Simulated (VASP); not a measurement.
Set up this calculation in VASP 6.6.1, as the native input.

- Task: electric field gradients
- Functional: PBE
- Potentials or basis: VASP PAW PBE potentials, release 64 (Mo_sv)
- Cutoff: 520 eV
- k mesh: 12 × 12 × 12
- Occupations: fermi-dirac, width 0.03 eV
- Spin: no spin polarisation
- Dipole correction: no
- Further INCAR settings: ALGO = Normal; EDIFF = 1e-08; NBANDS = 13

The structure of Mo lies in POSCAR:

```
Mo
1.0
    2.6309270307      0.0000000000      0.0000000000
    0.0000000000      2.6309270307      0.0000000000
    0.0000000000      0.0000000000      2.6048782482
Mo
1
Direct
    0.0000000000      0.0000000000      0.0000000000
```

This isn't the form of Mo at room conditions, which is bcc.

This cell differs from its parent crystal: x and y stretched by +1 %, z held.

These files were run (other wordings do the same):

INCAR

```
PREC     = Accurate       # precision mode
ENCUT    = 520            # plane-wave cutoff, eV
EDIFF    = 1E-8           # SCF threshold, eV
ISMEAR   = -1             # smearing method
SIGMA    = 0.03           # smearing width, eV
LREAL    = False          # projectors in reciprocal space
LASPH    = True           # aspherical terms in the spheres
NELM     = 80             # most SCF steps
ALGO     = Normal         # electronic algorithm
ISIF     = 2              # what is computed and relaxed
LWAVE    = False          # write WAVECAR
LCHARG   = False          # write CHGCAR
GGA      = PE             # functional
LEFG     = True         
NBANDS   = 13             # bands
```

KPOINTS

```
Automatic mesh
0
Gamma
  12 12 12
```

Potentials or basis: VASP PAW PBE potentials, release 64 (Mo_sv).

Command:

```console
$ cat potpaw_PBE.64/Mo_sv/POTCAR > POTCAR
$ mpirun -np 1 vasp_std > vasp.out
```

Results of the run:

```yaml
Pressure: -3.3 GPa
Band_gap_on_the_k_mesh: zero (bands 7 and 8 overlap by 2.25 eV)
Largest_electric_field_gradient_by_atom: Mo +3.0 V/Å²
```

Caveat: the cell differs from its parent crystal (x and y stretched by +1 %, z held); the cell stands under tension; without QUAD_EFG the Cq values of the log hold for a quadrupole moment of 1 mb, not for the nuclei.

Run time: 46 s on 1 thread of AMD EPYC 7R13 (shared host), peak memory 0.13 GiB.
